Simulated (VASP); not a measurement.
# BP (R3m) in VASP: notebook

Runs on BP. Level: PBEsol. Tasks: single point, relaxation of the atoms.

Program: VASP 6.6.1. These are calculated values, not measurements. Logs are shortened: lines on timing, memory, paths and dates and some standing lists are left out, and cuts for length are marked.

**1. The cell of the first run**

The structure is trigonal, space group R3m (No. 160). Conventional cell: a = 3.228 Å, b = 3.228 Å, c = 7.813 Å, α = 90.00°, β = 90.00°, γ = 120.00°. Within 2.6 Å of B (site symmetry 3m) lie 4 P at 1.96 to 1.97 Å. Within 2.6 Å of P (site symmetry 3m) lie 4 B at 1.96 to 1.97 Å.

**2. Single point, PBEsol**

The input, INCAR:

```
SYSTEM = BP
ALGO = Normal
EDIFF = 1E-6
ENCUT = 500
GGA = PS
GGA_COMPAT = .FALSE.
ISIF = 2
ISMEAR = 0
LASPH = .TRUE.
LCHARG = .FALSE.
LREAL = .FALSE.
LWAVE = .FALSE.
NBANDS = 11
NELM = 120
PREC = Accurate
SIGMA = 0.01
```

The input, KPOINTS:

```
k-points
0
G
  9 9 9
  0 0 0
```

The input, POSCAR:

```
BP
1.0
   -0.0182284825      2.2645074632      2.2645074632
    2.2645074632     -0.0182284825      2.2645074632
    2.2645074632      2.2645074632     -0.0182284825
B P
1 1
Direct
   -0.0003502408     -0.0003502408     -0.0003502408
    0.2503502408      0.2503502408      0.2503502408
```

Potentials or basis: VASP PAW PBE potentials, release 64 (B, P).

Started as:

```bash
$ cat potpaw_PBE.64/B/POTCAR potpaw_PBE.64/P/POTCAR > POTCAR
$ mpirun -np 1 vasp_std > vasp.out
```

OUTCAR:

```text
SYSTEM = BP
   EDIFF = 1E-6
   ENCUT = 500
   GGA = PS
   ISIF = 2
   ISMEAR = 0
   LASPH = .TRUE.
   LREAL = .FALSE.
   NELM = 120
   PREC = Accurate

 ion  position               nearest neighbor table
   1  1.000  1.000  1.000-   2 1.96   2 1.97   2 1.97   2 1.97
   2  0.250  0.250  0.250-   1 1.96   1 1.97   1 1.97   1 1.97

  LATTYP: Found a trigonal (rhomboedric) cell.
 ALAT       =     3.2025490440
 COS(alpha) =     0.4919344165

  Lattice vectors:

 A1 = (  -0.0182284825,   2.2645074632,   2.2645074632)
 A2 = (   2.2645074632,  -0.0182284825,   2.2645074632)
 A3 = (   2.2645074632,   2.2645074632,  -0.0182284825)

Analysis of symmetry for initial positions (statically):
=====================================================================
 Subroutine PRICEL returns:
 Original cell was already a primitive cell.

 Routine SETGRP: Setting up the symmetry group for a
 trigonal (rhombohedral) supercell.

 Subroutine GETGRP returns: Found  6 space group operations
 (whereof  6 operations were pure point group operations)
 out of a pool of 12 trial point group operations.

The static configuration has the point symmetry C_3v.

Analysis of symmetry for dynamics (positions and initial velocities):
=====================================================================
 Subroutine PRICEL returns:
 Original cell was already a primitive cell.

 Routine SETGRP: Setting up the symmetry group for a
 trigonal (rhombohedral) supercell.

 Subroutine GETGRP returns: Found  6 space group operations
 (whereof  6 operations were pure point group operations)
 out of a pool of 12 trial point group operations.

The dynamic configuration has the point symmetry C_3v.

 Subroutine INISYM returns: Found  6 space group operations
 (whereof  6 operations are pure point group operations),
 and found     1 'primitive' translations

----------------------------------------------------------------------------------------

                                     Primitive cell

  volume of cell :      23.5052

  direct lattice vectors                    reciprocal lattice vectors
    -0.018228483  2.264507463  2.264507463    -0.218150267  0.219920550  0.219920550
     2.264507463 -0.018228483  2.264507463     0.219920550 -0.218150267  0.219920550
     2.264507463  2.264507463 -0.018228483     0.219920550  0.219920550 -0.218150267

  length of vectors
     3.202549044  3.202549044  3.202549044     0.379894242  0.379894242  0.379894242

  position of ions in fractional coordinates (direct lattice)
     0.999649759  0.999649759  0.999649759
[... 81 lines left out ...]
   NSW    =      0    number of steps for IOM
   IBRION =     -1    ionic relax: 0-MD 1-quasi-New 2-CG
   NFREE  =      0    steps in history (QN), initial steepest desc. (CG)
   ISIF   =      2    stress and relaxation
   ISYM   =      2    0-nonsym 1-usesym 2-fastsym
   POTIM  = 0.5000    time-step for ionic-motion
   TEBEG  =    0.0;   TEEND  =   0.0 temperature during run
   PSTRESS=    0.0 pullay stress
   NELECT =       8.0000    total number of electrons
   NUPDOWN=      -1.0000    fix difference up-down
   EMIN   =  10.00;   EMAX   =-10.00  energy-range for DOS
   EFERMI =   0.00;   METHOD = LEGACY
   ISMEAR =     0;   SIGMA  =   0.01  broadening in eV -4-tet -1-fermi 0-gaus
   EFERMI_NEDOS =   21; number of points for ismear=-14 and -15
   IALGO  =     38    algorithm
   IMIX   =      4    mixing-type and parameters
     AMIX     =   0.40;   BMIX     =  1.00
     AMIX_MAG =   1.60;   BMIX_MAG =  1.00
  volume/ion in A,a.u.               =      11.75        79.31
  Fermi-wavevector in a.u.,A,eV,Ry     =   1.143011  2.159977 17.775650  1.306473
  Thomas-Fermi vector in A             =   2.279707
   LORBIT       =      0    0 simple, 1 ext, 2 COOP (PROOUT), +10 PAW based schemes
   GGA     = PS    functional components
   LHFCALC =     F    Hartree Fock is set to
   AEXX    =    0.0000 exact exchange contribution
   IVDW    =     0    specifies the selected vdW correction
   LEPSILON=     F    determine dielectric tensor
   LRPA    =     F    only Hartree local field effects (RPA)
 non-spin polarized calculation
 Gauss-broadening in eV      SIGMA  =   0.01
  energy-cutoff  :      500.00
  volume of cell :       23.51
 maximum number of plane-waves:       606
   NGX = 11   NGY = 11   NGZ = 11

 number of electron       8.0000000 magnetization

 Free energy of the ion-electron system (eV)
  ---------------------------------------------------
  ext. energy  EPLUGINS =         0.00000000
  ---------------------------------------------------
  free energy    TOTEN  =       -13.66676745 eV

  energy without entropy =      -13.66676745  energy(sigma->0) =      -13.66676745

 E-fermi :   7.4718     XC(G=0): -11.0203

 val. band max:        7.4015735130   @ k =   0.0000   0.0000   0.0000
 cond. band min:       8.4776378821   @ k =   0.4444   0.4444   0.0000
 fundamental gap:      1.0760643691
 Fermi energy:         7.4718245381

 k-point     1 :       0.0000    0.0000    0.0000
  band No.  band energies     occupation
      1      -8.1101      2.00000
      2       7.3006      2.00000
      3       7.3006      2.00000
      4       7.4016      2.00000
      5      10.6167      0.00000
      6      10.6167      0.00000
      7      10.8064      0.00000
      8      14.5953      0.00000
      9      18.5391      0.00000
     10      19.4393      0.00000
     11      19.4393      0.00000
[... 309 lines left out ...]
 k-point    24 :       0.4444    0.4444    0.0000
  band No.  band energies     occupation
      1      -3.7752      2.00000
      2      -0.6407      2.00000
      3       3.2141      2.00000
      4       3.3480      2.00000
      5       8.4776      0.00000
      6       9.1409      0.00000
      7      18.9484      0.00000
      8      19.0042      0.00000
      9      22.2000      0.00000
     10      23.7542      0.00000
     11      25.4300      0.00000

 [... further k-points ...]
[... 5 lines left out ...]
  --------------------------------------------------------------------------------------
  -------------------------------------------------------------------------------------
  Total       -0.4108151     -0.4108151     -0.4108151      0.2149999      0.2149999      0.2149999
  in kB      -28.0022786    -28.0022786    -28.0022786     14.6549798     14.6549798     14.6549798
  external PRESSURE =     -28.0022786 kB  Pullay stress =       0.0000000 kB

 VOLUME and BASIS-vectors are now :
 -----------------------------------------------------------------------------
  energy-cutoff  :      500.00
  volume of cell :       23.51
      direct lattice vectors                 reciprocal lattice vectors
    -0.018228483  2.264507463  2.264507463    -0.218150267  0.219920550  0.219920550
     2.264507463 -0.018228483  2.264507463     0.219920550 -0.218150267  0.219920550
     2.264507463  2.264507463 -0.018228483     0.219920550  0.219920550 -0.218150267

 POSITION                                       TOTAL-FORCE (eV/Angst)
 -----------------------------------------------------------------------------------
      4.50921      4.50921      4.50921        -0.000689     -0.000689     -0.000689
      1.12928      1.12928      1.12928         0.000689      0.000689      0.000689
 -----------------------------------------------------------------------------------
    total drift:                                0.000014      0.000014      0.000014

  FREE ENERGIE OF THE ION-ELECTRON SYSTEM (eV)
  ---------------------------------------------------
  free  energy   TOTEN  =       -13.6667674531 eV

  energy  without entropy=      -13.6667674531  energy(sigma->0) =      -13.66676745
```

OSZICAR:

```text
N       E                     dE             d eps       ncg     rms          rms(c)
DAV:   1     0.831353544438E+01    0.83135E+01   -0.39565E+03  1870   0.640E+02
DAV:   2    -0.137587020682E+02   -0.22072E+02   -0.21068E+02  2494   0.108E+02
DAV:   3    -0.143608812005E+02   -0.60218E+00   -0.60088E+00  2354   0.157E+01
DAV:   4    -0.143631311634E+02   -0.22500E-02   -0.22497E-02  2135   0.114E+00
DAV:   5    -0.143631431353E+02   -0.11972E-04   -0.11972E-04  2330   0.814E-02    0.696E+00
DAV:   6    -0.137731372599E+02    0.59001E+00   -0.12763E+00  2125   0.478E+00    0.372E+00
DAV:   7    -0.136758739264E+02    0.97263E-01   -0.23065E-01  2336   0.236E+00    0.122E+00
DAV:   8    -0.136665651241E+02    0.93088E-02   -0.24933E-02  2232   0.881E-01    0.166E-01
DAV:   9    -0.136667044548E+02   -0.13933E-03   -0.68618E-04  2143   0.179E-01    0.984E-02
DAV:  10    -0.136667632917E+02   -0.58837E-04   -0.10790E-04  2085   0.634E-02    0.209E-02
DAV:  11    -0.136667670929E+02   -0.38011E-05   -0.52287E-06  2367   0.139E-02    0.247E-02
DAV:  12    -0.136667674531E+02   -0.36027E-06   -0.18328E-06  1429   0.625E-03
   1 F= -.13666767E+02 E0= -.13666767E+02  d E =-.285343E-26
```

It took 26 s on 1 thread of Intel Xeon 8259CL, shared host; peak memory 0.14 GiB.

Results:

| Item | Value |
| --- | --- |
| Free energy | -13.6668 eV |
| Pressure | -2.8 GPa |
| Band gap on the k mesh | 1.08 eV (least direct gap 3.22 eV) |

Stress tensor (GPa, compression positive):
```
-2.80  1.47  1.47
 1.47 -2.80  1.47
 1.47  1.47 -2.80
```

Levels at points of the mesh, in eV from the valence-band top:
```csv
k point,band 2,band 3,band 4,band 5,band 6,band 7
"(0.00, 0.00, 0.00)",-0.10,-0.10,0.00,3.22,3.22,3.40
```

Caveat: the PAW data sets were made with another functional, which shifts forces and pressure a little. A k mesh can miss the band edges.

**3. Relaxation of the atoms, PBEsol (strained cell)**

The input, INCAR:

```
SYSTEM = BP
  ALGO = Normal
  EDIFF = 1E-7
  EDIFFG = -0.002
  ENCUT = 450
  GGA = PS
  GGA_COMPAT = .False.
  IBRION = 2
  ISIF = 2
  ISMEAR = 0
  LASPH = .True.
  LCHARG = .False.
  LREAL = .False.
  LWAVE = .False.
  NELM = 120
  NELMIN = 4
  NSW = 60
  PREC = Accurate
  SIGMA = 0.02
```

The input, KPOINTS:

```
k-points
0
Gamma
  9 9 9
  0 0 0
```

The input, POSCAR:

```
BP
1.0
   -0.0181204507      2.2646154950      2.2646154950
    2.2646154950     -0.0181204507      2.2646154950
    2.2646154950      2.2646154950     -0.0181204507
B P
1 1
Direct
   -0.0001447383     -0.0001447383     -0.0001447383
    0.2501447383      0.2501447383      0.2501447383
```

Potentials or basis: VASP PAW PBE potentials, release 64 (B, P).

Started as:

```bash
$ cat potpaw_PBE.64/B/POTCAR potpaw_PBE.64/P/POTCAR > POTCAR
$ mpirun -np 1 vasp_std > vasp.out
```

Wall time 40 s (1 thread of Intel Xeon 8259CL, shared host); peak memory 0.13 GiB.

Results (log left out):

* Free energy: -13.6665 eV
* Energy gained by relaxing: 0.1 meV/atom
* Ionic steps: 3
* Pressure after relaxing: -2.8 GPa
* Band gap on the k mesh: 1.08 eV (least direct gap 3.22 eV)

Stress tensor (GPa, compression positive):
```
-2.78  1.46  1.46
 1.46 -2.78  1.46
 1.46  1.46 -2.78
```

The path:
```csv
step,energy change (eV),largest force (eV/Å),pressure (GPa)
1,0.0000,0.0622,-2.77
2,0.0000,0.0525,-2.79
3,-0.0001,0.0002,-2.78
```

Final structure:
```yaml
crystal:
  lattice:
    - [-0.01812, 2.26462, 2.26462]
    - [2.26462, -0.01812, 2.26462]
    - [2.26462, 2.26462, -0.01812]
  atoms:
    - { symbol: B, position: [0.99965, 0.99965, 0.99965] }
    - { symbol: P, position: [0.25035, 0.25035, 0.25035] }
```

Levels at points of the mesh, in eV from the valence-band top:
| k point | band 1 | band 2 | band 3 | band 4 | band 5 | band 6 | band 7 | band 8 |
| --- | --- | --- | --- | --- | --- | --- | --- | --- |
| (0.00, 0.00, 0.00) | -15.51 | -0.10 | -0.10 | 0.00 | 3.22 | 3.22 | 3.40 | 7.19 |

Caveat: the cell differs from its parent crystal (strained cell); the PAW data sets were made with another functional, which shifts forces and pressure a little.

**4. Relaxation of the atoms, PBEsol (strained cell)**

The input, INCAR:

```
  PREC = Accurate
  ENCUT = 450
  EDIFF = 1E-7
  ISMEAR = 0
  SIGMA = 0.02
  LREAL = False
  LASPH = True
  NELM = 120
  ALGO = Normal
  ISIF = 2
  LWAVE = False
  LCHARG = False
  GGA = PS
  IBRION = 2
  NSW = 60
  EDIFFG = -0.002
  GGA_COMPAT = False
  NELMIN = 4
```

The input, KPOINTS:

```
regular mesh
0
Gamma
  9 9 9
```

The input, POSCAR:

```
BP
1.0
   -0.0182284825      2.2645074632      2.2645074632
    2.2645074632     -0.0182284825      2.2645074632
    2.2645074632      2.2645074632     -0.0182284825
B P
1 1
Direct
   -0.0003502408     -0.0003502408     -0.0003502408
    0.2503502408      0.2503502408      0.2503502408
```

Started as:

```bash
$ cat potpaw_PBE.64/B/POTCAR potpaw_PBE.64/P/POTCAR > POTCAR
$ mpirun -np 1 vasp_std > vasp.out
```

It took 24 s on 1 thread of Intel Xeon 8259CL, shared host; peak memory 0.13 GiB.

The run converged. Its results:

- Free energy: -13.6665 eV
- Pressure after relaxing: -2.8 GPa
- Band gap on the k mesh: 1.08 eV (least direct gap 3.22 eV)

Stress tensor (GPa, compression positive):
```
-2.77  1.47  1.47
 1.47 -2.77  1.47
 1.47  1.47 -2.77
```

Final structure:
```
B P
1.0
    -0.01823    2.26451    2.26451
     2.26451   -0.01823    2.26451
     2.26451    2.26451   -0.01823
B P
1 1
Cartesian
  4.5092 4.5092 4.5092
  1.1293 1.1293 1.1293
```

Levels at points of the mesh, in eV from the valence-band top:
```csv
k point,band 1,band 2,band 3,band 4,band 5,band 6,band 7,band 8
"(0.00, 0.00, 0.00)",-15.51,-0.10,-0.10,0.00,3.22,3.22,3.40,7.19
```

Caveat: the cell differs from its parent crystal (strained cell); the PAW data sets were made with another functional, which shifts forces and pressure a little. A k mesh can miss the band edges.

**5. Relaxation of the atoms, PBEsol (strained cell)**

The input, INCAR:

```
PREC = Accurate
ENCUT = 450
EDIFF = 1E-7
ISMEAR = 0
SIGMA = 0.02
LREAL = False
LASPH = True
NELM = 120
ALGO = Normal
ISIF = 2
LWAVE = False
LCHARG = False
GGA = PS
IBRION = 2
NSW = 60
EDIFFG = -0.002
GGA_COMPAT = False
NELMIN = 4
```

The input, KPOINTS:

```
Automatic mesh
0
Gamma
  9 9 9
```

The input, POSCAR:

```
BP
1.0
   -0.0079071004      2.2748288452      2.2748288452
    2.2748288452     -0.0079071004      2.2748288452
    2.2748288452      2.2748288452     -0.0079071004
B P
1 1
Direct
   -0.0004781518     -0.0004781518     -0.0004781518
    0.2504781518      0.2504781518      0.2504781518
```

Started as:

```bash
$ cat potpaw_PBE.64/B/POTCAR potpaw_PBE.64/P/POTCAR > POTCAR
$ mpirun -np 1 vasp_std > vasp.out
```

Run time: 43 s. Hardware: 1 thread of Intel Xeon 8259CL, shared host; peak memory 0.14 GiB.

It converged, with:

```
Free energy               : -13.6653 eV
Energy gained by relaxing : 0.1 meV/atom
Ionic steps               : 3
Pressure after relaxing   : -3.9 GPa
Band gap on the k mesh    : 1.13 eV (least direct gap 3.28 eV)
```

Stress tensor (GPa, compression positive):
```
-3.85  0.63  0.63
 0.63 -3.85  0.63
 0.63  0.63 -3.85
```

The path:
```
step  energy change (eV)  largest force (eV/Å)  pressure (GPa)
   1              0.0000                0.0965           -3.86
   2             -0.0001                0.0764           -3.85
   3             -0.0003                0.0000           -3.85
```

Final structure:
```yaml
crystal:
  lattice:
    - [-0.00791, 2.27483, 2.27483]
    - [2.27483, -0.00791, 2.27483]
    - [2.27483, 2.27483, -0.00791]
  atoms:
    - { symbol: B, position: [0.99985, 0.99985, 0.99985] }
    - { symbol: P, position: [0.25015, 0.25015, 0.25015] }
```

Levels at points of the mesh, in eV from the valence-band top:
```tsv
k point	band 1	band 2	band 3	band 4	band 5	band 6	band 7	band 8
(0.00, 0.00, 0.00)	-15.41	-0.04	-0.04	0.00	3.28	3.28	3.36	7.12
```

Caveat: the cell differs from its parent crystal (strained cell); the PAW data sets were made with another functional, which shifts forces and pressure a little. A k mesh can miss the band edges.

**6. The runs side by side**

| task | cell | cutoff (eV) | smearing | gap on the mesh (eV) | pressure (GPa) |
| --- | --- | --- | --- | --- | --- |
| single point | a = 3.203 Å, angles 60.5°, 2 atoms, atomic positions A | 500 | gaussian 0.01 eV | 1.08 | -2.8 |
| relaxation of the atoms | atoms relaxed from a = 3.203 Å, angles 60.5°, 2 atoms, atomic positions B | 450 | gaussian 0.02 eV | 1.08 | -2.8 |
| relaxation of the atoms | atoms relaxed from a = 3.203 Å, angles 60.5°, 2 atoms, atomic positions A | 450 | gaussian 0.02 eV | 1.08 | -2.8 |
| relaxation of the atoms | atoms relaxed from a = 3.217 Å, angles 60.2°, 2 atoms, atomic positions C | 450 | gaussian 0.02 eV | 1.13 | -3.9 |

Alike in all rows: level PBEsol; potentials or basis VASP PAW PBE potentials, release 64 (B, P); no spin polarisation; k mesh 9 × 9 × 9.

Caveats: the PAW data sets were made with another functional, which shifts forces and pressure a little.

Total energies depend on the potentials used, so only differences within one code and one set of settings carry meaning.
